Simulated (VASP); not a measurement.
Bi2Te2O:

```
CELL_PARAMETERS angstrom
4.20000 0.00000 0.00000
0.00000 4.20000 0.00000
0.00000 0.00000 15.10000
ATOMIC_POSITIONS crystal
Bi 0.00000 0.50000 0.63500
Bi 0.50000 0.00000 0.91500
Bi 0.00000 0.50000 0.08500
Bi 0.50000 0.00000 0.36500
Te 0.00000 0.50000 0.82500
Te 0.50000 0.00000 0.61500
Te 0.50000 0.00000 0.17500
Te 0.00000 0.50000 0.38500
O 0.50000 0.50000 0.00000
O 0.00000 0.00000 0.00000
```

- Program: VASP 6.6.1
- Task: relaxation of cell and atoms
- Functional: PBE
- Potentials or basis: VASP PAW PBE potentials, release 64 (Bi_d, Te, O)
- Cutoff: 600 eV
- k mesh: 3 × 3 × 1
- Occupations: gaussian, width 0.15 eV
- Spin: no spin polarisation

At the start: pressure 3.9 GPa; volume 26.64 Å³/atom.

Problem. How do energy, volume and symmetry change on relaxing?

Solution. Over 14 steps the energy falls by 46.2 meV/atom and the volume is 28.90 Å³/atom (+8.5 %); space group P4/nmm (No. 129, to 0.1 Å) before and after.

The path:
| step | energy change (eV) | largest force (eV/Å) | pressure (GPa) | volume (Å³) |
| --- | --- | --- | --- | --- |
| 1 | 0.0000 | 0.9963 | 3.90 | 266.36 |
| 2 | -0.2235 | 0.9241 | -2.05 | 292.11 |
| 3 | -0.2701 | 0.9323 | -0.51 | 283.99 |
| 4 | -0.3528 | 0.4901 | -0.11 | 283.97 |
| 5 | -0.3933 | 0.2354 | 0.46 | 283.95 |
| 6 | -0.4175 | 0.2154 | -0.12 | 287.83 |
| 7 | -0.4190 | 0.2751 | -0.30 | 289.15 |
| 8 | -0.4381 | 0.1969 | -0.05 | 288.95 |
| 9 | -0.4480 | 0.1835 | 0.26 | 288.69 |
| 10 | -0.4536 | 0.1464 | -0.41 | 291.61 |
| 11 | -0.4549 | 0.1116 | -0.21 | 290.71 |
| 12 | -0.4593 | 0.1020 | -0.05 | 289.51 |
| 13 | -0.4604 | 0.0937 | 0.09 | 288.51 |
| 14 | -0.4618 | 0.0673 | -0.06 | 288.99 |

Final structure:
```yaml
crystal:
  lattice:
    - [4.27496, 0.00000, 0.00000]
    - [0.00000, 4.27496, 0.00000]
    - [0.00000, 0.00000, 15.81336]
  atoms:
    - { symbol: Bi, position: [0.00000, 0.50000, 0.64084] }
    - { symbol: Bi, position: [0.50000, 0.00000, 0.92471] }
    - { symbol: Bi, position: [0.00000, 0.50000, 0.07529] }
    - { symbol: Bi, position: [0.50000, 0.00000, 0.35916] }
    - { symbol: Te, position: [0.00000, 0.50000, 0.82341] }
    - { symbol: Te, position: [0.50000, 0.00000, 0.60314] }
    - { symbol: Te, position: [0.50000, 0.00000, 0.17659] }
    - { symbol: Te, position: [0.00000, 0.50000, 0.39686] }
    - { symbol: O, position: [0.50000, 0.50000, 0.00000] }
    - { symbol: O, position: [0.00000, 0.00000, 0.00000] }
```

Caveat: the k points lie up to 0.49 Å⁻¹ apart in the final cell; this functional lacks dispersion, which binds layers or chains, so the pressure and a relaxed spacing across them are unreliable; the relaxation stopped at a loose force limit of 0.08 eV/Å, so its end isn't a converged minimum.

The PBE cell relaxation behind this (10 atoms in its input) took 11 min (wall time) on one MPI rank of Intel Xeon Platinum 8488C (Sapphire Rapids). The command was `mpirun -np 1 vasp_std > vasp.out`. The host was shared with other jobs.
